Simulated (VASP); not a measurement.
# Al3Cu (Cmmm) in VASP: notebook

Al3Cu is run at these levels: r2SCAN; tasks: single point.

Everything below comes from runs of VASP 6.6.1. Logs are shortened: lines on timing, memory, paths and dates and some standing lists are left out, and cuts for length are marked.

### Step 1. The cell of the first run

It takes space group Cmmm (No. 65, orthorhombic). Conventional cell: a = 5.225 Å, b = 5.775 Å, c = 3.889 Å, α = 90.00°, β = 90.00°, γ = 90.00°. Al (site symmetry 2/m) has 8 Al at 2.61 to 2.89 Å and 4 Cu at 2.75 Å within 3.4 Å. Al (site symmetry mmm) has 4 Cu at 2.61 to 2.89 Å and 8 Al at 2.75 Å within 3.4 Å. Within 3.4 Å of Cu (site symmetry mmm) lie 12 Al at 2.61 to 2.89 Å.

### Step 2. Single point, r2SCAN (strain -0.1000 x Voigt [0, 0, 0, 0, 0, 1])

The input, POSCAR:

```
Al3Cu
1.0
    3.8891206689     -0.1944560334      0.0000000000
   -0.1944560334      3.8891206689      0.0000000000
    0.0000000000      0.0000000000      3.8891206689
Al Cu
3 1
Direct
    0.0000000000      0.5000000000      0.5000000000
    0.5000000000      0.0000000000      0.5000000000
    0.5000000000      0.5000000000      0.0000000000
    0.0000000000      0.0000000000      0.0000000000
```

The input, INCAR.step1:

```
SYSTEM = Al3Cu
  PREC = Accurate
  ENCUT = 520
  ISMEAR = 0
  SIGMA = 0.15
  LREAL = .False.
  LASPH = .True.
  NELM = 60
  NBANDS = 18
  GGA = PE
  ALGO = Normal
  EDIFF = 1E-4
  LWAVE = .True.
  LCHARG = .False.
```

The input, INCAR.step2:

```
SYSTEM = Al3Cu
  PREC = Accurate
  ENCUT = 520
  EDIFF = 1E-6
  ISMEAR = 0
  SIGMA = 0.15
  LREAL = .False.
  LASPH = .True.
  NELM = 60
  ALGO = Normal
  ISIF = 2
  LWAVE = .False.
  LCHARG = .False.
  METAGGA = R2SCAN
  LMIXTAU = .True.
  NBANDS = 18
  ISTART = 1
```

The input, KPOINTS:

```
Automatic mesh
0
Gamma
  12 12 12
  0 0 0
```

Potentials or basis: VASP PAW PBE potentials, release 64 (Al, Cu).

The run is started by

```console
> cat potpaw_PBE.64/Al/POTCAR potpaw_PBE.64/Cu/POTCAR > POTCAR
> cp INCAR.step1 INCAR
> mpirun -np 1 vasp_std > vasp.out
> cp INCAR.step2 INCAR
> mpirun -np 1 vasp_std > vasp.out
```

OUTCAR:

```text
SYSTEM = Al3Cu
   PREC = Accurate
   ENCUT = 520
   EDIFF = 1E-6
   ISMEAR = 0
   LREAL = .False.
   LASPH = .True.
   NELM = 60
   ISIF = 2
   METAGGA = R2SCAN
   ISTART = 1

 ion  position               nearest neighbor table
   1  0.000  0.500  0.500-   2 2.61   2 2.61   4 2.75   3 2.75   4 2.75   4 2.75   4 2.75   3 2.75
                             3 2.75   3 2.75   2 2.89   2 2.89
   2  0.500  0.000  0.500-   1 2.61   1 2.61   4 2.75   3 2.75   4 2.75   3 2.75   3 2.75   4 2.75
                             4 2.75   3 2.75   1 2.89   1 2.89
   3  0.500  0.500  0.000-   4 2.61   4 2.61   1 2.75   1 2.75   2 2.75   2 2.75   2 2.75   1 2.75
                             1 2.75   2 2.75   4 2.89   4 2.89
   4  0.000  0.000  0.000-   3 2.61   3 2.61   1 2.75   1 2.75   2 2.75   1 2.75   1 2.75   2 2.75
                             2 2.75   2 2.75   3 2.89   3 2.89

  LATTYP: Found a base centered orthorhombic cell.
 ALAT       =     5.2250448359
 B/A-ratio  =     1.1052631579
 C/A-ratio  =     0.7443229276

  Lattice vectors:

 A1 = (   3.8891206689,  -0.1944560334,   0.0000000000)
 A2 = (  -0.1944560334,   3.8891206689,   0.0000000000)
 A3 = (   0.0000000000,   0.0000000000,   3.8891206689)

Analysis of symmetry for initial positions (statically):
=====================================================================
 Subroutine PRICEL returns:
 Original cell was already a primitive cell.

 Routine SETGRP: Setting up the symmetry group for a
 base centered orthorhombic supercell.

 Subroutine GETGRP returns: Found  8 space group operations
 (whereof  8 operations were pure point group operations)
 out of a pool of  8 trial point group operations.

The static configuration has the point symmetry D_2h.

Analysis of symmetry for dynamics (positions and initial velocities):
=====================================================================
 Subroutine PRICEL returns:
 Original cell was already a primitive cell.

 Routine SETGRP: Setting up the symmetry group for a
 base centered orthorhombic supercell.

 Subroutine GETGRP returns: Found  8 space group operations
 (whereof  8 operations were pure point group operations)
 out of a pool of  8 trial point group operations.

The dynamic configuration has the point symmetry D_2h.

 Subroutine INISYM returns: Found  8 space group operations
 (whereof  8 operations are pure point group operations),
 and found     1 'primitive' translations

----------------------------------------------------------------------------------------

                                     Primitive cell

  volume of cell :      58.6769

  direct lattice vectors                    reciprocal lattice vectors
     3.889120669 -0.194456033  0.000000000     0.257771962  0.012888598  0.000000000
    -0.194456033  3.889120669  0.000000000     0.012888598  0.257771962  0.000000000
     0.000000000  0.000000000  3.889120669     0.000000000  0.000000000  0.257127532

  length of vectors
     3.893979035  3.893979035  3.889120669     0.258093976  0.258093976  0.257127532

  position of ions in fractional coordinates (direct lattice)
     0.000000000  0.500000000  0.500000000
     0.500000000  0.000000000  0.500000000
     0.500000000  0.500000000  0.000000000
     0.000000000  0.000000000  0.000000000

  ion indices of the primitive-cell ions
   primitive index   ion index
                 1           1
                 2           2
                 3           3
                 4           4

----------------------------------------------------------------------------------------

 KPOINTS: Automatic mesh

Automatic generation of k-mesh.
 Grid dimensions read from file:
 generate k-points for:   12   12   12

 Generating k-lattice:

  Cartesian coordinates                     Fractional coordinates (reciprocal lattice)
     0.021480997  0.001074050  0.000000000     0.083333333  0.000000000  0.000000000
     0.001074050  0.021480997  0.000000000     0.000000000  0.083333333  0.000000000
     0.000000000  0.000000000  0.021427294     0.000000000  0.000000000  0.083333333

  Length of vectors
     0.021507831  0.021507831  0.021427294

  Shift w.r.t. Gamma in fractional coordinates (k-lattice)
     0.000000000  0.000000000  0.000000000

 Subroutine IBZKPT returns following result:
 ===========================================

 Found    301 irreducible k-points:

 Following reciprocal coordinates:
            Coordinates               Weight
  0.000000  0.000000  0.000000      1.000000
  0.083333  0.000000  0.000000      4.000000
  0.166667  0.000000  0.000000      4.000000
  0.250000  0.000000  0.000000      4.000000
  0.333333  0.000000  0.000000      4.000000
  0.416667  0.000000  0.000000      4.000000
[... 16 lines left out ...]
  0.500000  0.166667  0.000000      4.000000
 -0.416667  0.166667  0.000000      4.000000
 [... further k-points ...]
   k-points           NKPTS =    301   k-points in BZ     NKDIM =    301   number of bands    NBANDS=     18
   number of dos      NEDOS =    301   number of ions     NIONS =      4
   total plane-waves  NPLWV =  27000
   dimension x,y,z NGX =    30 NGY =   30 NGZ =   30
   dimension x,y,z NGXF=    60 NGYF=   60 NGZF=   60
   ions per type =               3   1
   NGX,Y,Z   is equivalent  to a cutoff of  12.81, 12.81, 12.82 a.u.
   NGXF,Y,Z  is equivalent  to a cutoff of  25.62, 25.62, 25.65 a.u.
 SYSTEM =  Al3Cu
   PREC   = accura    normal or accurate (medium, high low for compatibility)
   ISTART =      1    job   : 0-new  1-cont  2-samecut
   ICHARG =      0    charge: 1-file 2-atom 10-const
   ISPIN  =      1    spin polarized calculation?
   LNONCOLLINEAR =      F non collinear calculations
   LSORBIT =      F    spin-orbit coupling
   LASPH  =      T    aspherical Exc in radial PAW
   ENCUT  =  520.0 eV  38.22 Ry    6.18 a.u.   7.24  7.24  7.23*2*pi/ulx,y,z
   NELM   =     60;   NELMIN=  2; NELMDL=  0     # of ELM steps
   EDIFF  = 0.1E-05   stopping-criterion for ELM
   LREAL  =      F    real-space projection
   EDIFFG = 0.1E-04   stopping-criterion for IOM
   NSW    =      0    number of steps for IOM
   IBRION =     -1    ionic relax: 0-MD 1-quasi-New 2-CG
   NFREE  =      0    steps in history (QN), initial steepest desc. (CG)
   ISIF   =      2    stress and relaxation
   ISYM   =      2    0-nonsym 1-usesym 2-fastsym
   POTIM  = 0.5000    time-step for ionic-motion
   TEBEG  =    0.0;   TEEND  =   0.0 temperature during run
   PSTRESS=    0.0 pullay stress
   NELECT =      20.0000    total number of electrons
   NUPDOWN=      -1.0000    fix difference up-down
   EMIN   =  10.00;   EMAX   =-10.00  energy-range for DOS
   EFERMI =   0.00;   METHOD = LEGACY
   ISMEAR =     0;   SIGMA  =   0.15  broadening in eV -4-tet -1-fermi 0-gaus
   EFERMI_NEDOS =   21; number of points for ismear=-14 and -15
   IALGO  =     38    algorithm
   IMIX   =      4    mixing-type and parameters
     AMIX     =   0.40;   BMIX     =  1.00
     AMIX_MAG =   1.60;   BMIX_MAG =  1.00
  volume/ion in A,a.u.               =      14.67        98.99
  Fermi-wavevector in a.u.,A,eV,Ry     =   1.143569  2.161032 17.793025  1.307750
  Thomas-Fermi vector in A             =   2.280264
   LORBIT       =      0    0 simple, 1 ext, 2 COOP (PROOUT), +10 PAW based schemes
   METAGGA = R2SCAN    functional components
   LHFCALC =     F    Hartree Fock is set to
   AEXX    =    0.0000 exact exchange contribution
   IVDW    =     0    specifies the selected vdW correction
   LEPSILON=     F    determine dielectric tensor
   LRPA    =     F    only Hartree local field effects (RPA)
 non-spin polarized calculation
 Gauss-broadening in eV      SIGMA  =   0.15
  energy-cutoff  :      520.00
  volume of cell :       58.68
 maximum number of plane-waves:      1606
 NGX is ok and might be reduce to    30

 number of electron      19.9999983 magnetization

 Free energy of the ion-electron system (eV)
  ---------------------------------------------------
  ext. energy  EPLUGINS =         0.00000000
  ---------------------------------------------------
  free energy    TOTEN  =       -31.10128814 eV

  energy without entropy =      -31.08691043  energy(sigma->0) =      -31.09409928

 E-fermi :   8.5261     XC(G=0): -11.6651

 val. band max:        8.5244321997   @ k =  -0.4167   0.4167   0.0833
 cond. band min:       8.5314732506   @ k =   0.2500   0.0000   0.4167
 fundamental gap:      0.0070410509
 Fermi energy:         8.5260804076

 k-point     1 :       0.0000    0.0000    0.0000
  band No.  band energies     occupation
      1      -3.4674      2.00000
      2       3.9343      2.00000
      3       3.9565      2.00000
      4       4.6661      2.00000
      5       4.6903      2.00000
      6       4.7413      2.00000
[... 10 lines left out ...]
     17      16.0386      0.00000
     18      16.1286      0.00000

 k-point     2 :       0.0833    0.0000    0.0000
  band No.  band energies     occupation
      1      -3.3946      2.00000
      2       3.8066      2.00000
      3       3.9552      2.00000
      4       4.6332      2.00000
      5       4.6446      2.00000
      6       4.7264      2.00000
[... 10 lines left out ...]
     17      16.0044      0.00000
     18      16.1361      0.00000

 k-point     3 :       0.1667    0.0000    0.0000
  band No.  band energies     occupation
      1      -3.1767      2.00000
      2       3.1791      2.00000
      3       3.9963      2.00000
      4       4.5358      2.00000
      5       4.5370      2.00000
      6       4.7212      2.00000
[... 10 lines left out ...]
     17      15.8967      0.00000
     18      16.3343      0.00000

 k-point     4 :       0.2500    0.0000    0.0000
  band No.  band energies     occupation
      1      -2.8157      2.00000
      2       2.1514      2.00000
      3       4.0540      2.00000
      4       4.4114      2.00000
      5       4.4278      2.00000
      6       4.7261      2.00000
[... 375 lines left out ...]
      4       4.1925      2.00000
      5       4.3244      2.00000
      6       4.6566      2.00000
[... 10 lines left out ...]
     17      15.6514      0.00000
     18      17.6048      0.00000

 k-point    23 :       0.5000    0.1667    0.0000
  band No.  band energies     occupation
      1      -0.9191      2.00000
      2      -0.2644      2.00000
      3       3.9058      2.00000
      4       4.1418      2.00000
      5       4.3145      2.00000
      6       4.6598      2.00000
[... 10 lines left out ...]
     17      16.3414      0.00000
     18      16.7851      0.00000

 k-point    24 :      -0.4167    0.1667    0.0000
  band No.  band energies     occupation
      1      -1.5465      2.00000
      2       0.5314      2.00000
      3       3.9756      2.00000
      4       4.1512      2.00000
      5       4.3372      2.00000
      6       4.6559      2.00000
[... 10 lines left out ...]
     17      16.4164      0.00000
     18      16.6197      0.00000

 [... further k-points ...]

------------------------ aborting loop because EDIFF is reached ----------------------------------------

  FORCE on cell =-STRESS in cart. coord.  units (eV):
  Direction    XX          YY          ZZ          XY          YZ          ZX
  --------------------------------------------------------------------------------------
  -------------------------------------------------------------------------------------
  Total        0.5957847      0.5957847     -0.1821692      1.4083930      0.0000000      0.0000000
  in kB       16.2679485     16.2679485     -4.9741437     38.4562810      0.0000000      0.0000000
  external PRESSURE =       9.1872511 kB  Pullay stress =       0.0000000 kB

 VOLUME and BASIS-vectors are now :
 -----------------------------------------------------------------------------
  energy-cutoff  :      520.00
  volume of cell :       58.68
      direct lattice vectors                 reciprocal lattice vectors
     3.889120669 -0.194456033  0.000000000     0.257771962  0.012888598  0.000000000
    -0.194456033  3.889120669  0.000000000     0.012888598  0.257771962  0.000000000
     0.000000000  0.000000000  3.889120669     0.000000000  0.000000000  0.257127532

 POSITION                                       TOTAL-FORCE (eV/Angst)
 -----------------------------------------------------------------------------------
     -0.09723      1.94456      1.94456        -0.000000      0.000000      0.000000
      1.94456     -0.09723      1.94456        -0.000000      0.000000      0.000000
      1.84733      1.84733      0.00000         0.000000      0.000000      0.000000
      0.00000      0.00000      0.00000        -0.000000      0.000000      0.000000
 -----------------------------------------------------------------------------------
    total drift:                                0.000000     -0.000000      0.000000

  FREE ENERGIE OF THE ION-ELECTRON SYSTEM (eV)
  ---------------------------------------------------
  free  energy   TOTEN  =       -31.1012881364 eV

  energy  without entropy=      -31.0869104333  energy(sigma->0) =      -31.09409928
```

Wall time 14 min (1 thread of Intel Xeon 8259CL, shared host); peak memory 0.4 GiB.

What came out:

| Property | Result |
| --- | --- |
| Free energy | -31.1013 eV |
| Pressure | 0.9 GPa |
| Band gap on the k mesh | zero (bands 10 and 11 overlap by 4.50 eV) |

Caveat: the cell differs from its parent crystal (strain -0.1000 x Voigt [0, 0, 0, 0, 0, 1]); the PAW data sets were made with another functional, which shifts forces and pressure a little.

### Step 3. Single point, r2SCAN (strain +0.0875 x Voigt [0, 0, 0, 0, 0, 1])

Changes to POSCAR since step 2:

```diff
@@ -2,4 +2,4 @@
 1.0
-    3.8891206689     -0.1944560334      0.0000000000
-   -0.1944560334      3.8891206689      0.0000000000
+    3.8891206689      0.1701490293      0.0000000000
+    0.1701490293      3.8891206689      0.0000000000
     0.0000000000      0.0000000000      3.8891206689
```

The input, INCAR.step1:

```
SYSTEM = Al3Cu
ALGO = Normal
EDIFF = 1E-4
ENCUT = 520
GGA = PE
ISMEAR = 0
LASPH = .True.
LCHARG = .False.
LREAL = .False.
LWAVE = .True.
NBANDS = 18
NELM = 80
PREC = Accurate
SIGMA = 0.15
```

The input, INCAR.step2:

```
SYSTEM = Al3Cu
ALGO = Normal
EDIFF = 1E-7
ENCUT = 520
ISIF = 2
ISMEAR = 0
ISTART = 1
LASPH = .True.
LCHARG = .False.
LMIXTAU = .True.
LREAL = .False.
LWAVE = .False.
METAGGA = R2SCAN
NBANDS = 18
NELM = 80
PREC = Accurate
SIGMA = 0.15
```

The input, KPOINTS:

```
k-points
0
Gamma
  12 12 12
  0 0 0
```

Potentials or basis: VASP PAW PBE potentials, release 64 (Al, Cu).

The run is started by

```console
> cat potpaw_PBE.64/Al/POTCAR potpaw_PBE.64/Cu/POTCAR > POTCAR
> cp INCAR.step1 INCAR
> mpirun -np 1 vasp_std > vasp.out
> cp INCAR.step2 INCAR
> mpirun -np 1 vasp_std > vasp.out
```

It took 21 min on 1 thread of Intel Xeon 8259CL, shared host; peak memory 0.4 GiB.

Results (log left out):

- Free energy: -31.1177 eV
- Pressure: 0.7 GPa
- Band gap on the k mesh: zero (bands 10 and 11 overlap by 4.47 eV)

Stress tensor (GPa, compression positive):
```
 1.26 -3.17  0.00
-3.17  1.26  0.00
 0.00  0.00 -0.50
```

Levels at points of the mesh, in eV from the Fermi level:
| k point | band 7 | band 8 | band 9 | band 10 | band 11 | band 12 | band 13 | band 14 |
| --- | --- | --- | --- | --- | --- | --- | --- | --- |
| (0.00, 0.00, 0.00) | -2.73 | -2.64 | -2.50 | -0.62 | 0.64 | 0.68 | 5.66 | 6.91 |
| (0.50, 0.00, 0.00) | -3.58 | -0.19 | 0.11 | 0.20 | 0.31 | 0.80 | 2.45 | 2.82 |
| (0.50, 0.50, 0.00) | -3.60 | -3.50 | -3.26 | 1.33 | 2.67 | 3.54 | 3.59 | 3.61 |
| (0.00, 0.00, 0.50) | -3.57 | -0.09 | 0.06 | 0.40 | 0.68 | 0.74 | 2.43 | 2.54 |
| (0.50, 0.00, 0.50) | -3.57 | -3.50 | -3.26 | 1.19 | 2.75 | 2.91 | 2.92 | 4.38 |
| (0.50, 0.50, 0.50) | -4.01 | -3.59 | -3.57 | -2.67 | -2.24 | -1.75 | -1.59 | 12.11 |

Caveat: the cell differs from its parent crystal (strain +0.0875 x Voigt [0, 0, 0, 0, 0, 1]); the PAW data sets were made with another functional, which shifts forces and pressure a little.
